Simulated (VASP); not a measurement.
C: single point with PBEsol+D3(BJ)

C, a slab with vacuum:

```xyz
2
Lattice="2.4584 0.0000 0.0000 -1.2292 2.1290 0.0000 0.0000 0.0000 22.9789" Properties=species:S:1:pos:R:3 pbc="T T T"
C     1.2292    0.7097   16.0559
C    -1.2292    2.1290   16.0543
```

- Program: VASP 6.6.1
- Task: single point
- Functional: PBEsol
- Dispersion: D3(BJ)
- Potentials or basis: VASP PAW PBE potentials, release 64 (C)
- Cutoff: 520 eV
- k mesh: 24 × 24 × 1
- Occupations: gaussian, width 0.04 eV
- Spin: no spin polarisation

The largest force is 0.028 eV/Å and the band gap on the k mesh is zero (filled and empty bands touch). The dispersion energy per atom is -0.049 eV.

Forces in eV/Å, atoms in the order of the input:
```
C    0.000  0.000 -0.028
C    0.000  0.000  0.028
```

Levels at points of the mesh, in eV from the Fermi level:
```csv
k point,band 1,band 2,band 3,band 4,band 5,band 6,band 7,band 8
"(0.00, 0.00, 0.00)",-19.56,-7.71,-3.00,-3.00,3.38,4.16,4.40,5.06
"(0.50, 0.00, 0.00)",-14.24,-13.30,-6.43,-2.38,1.66,7.43,11.26,11.40
```

Run time: 2.1 min on 1 thread of Intel Xeon 8481C (shared host), peak memory 0.26 GiB.

Caveat: the PAW data sets were made with another functional, which shifts forces and pressure a little.
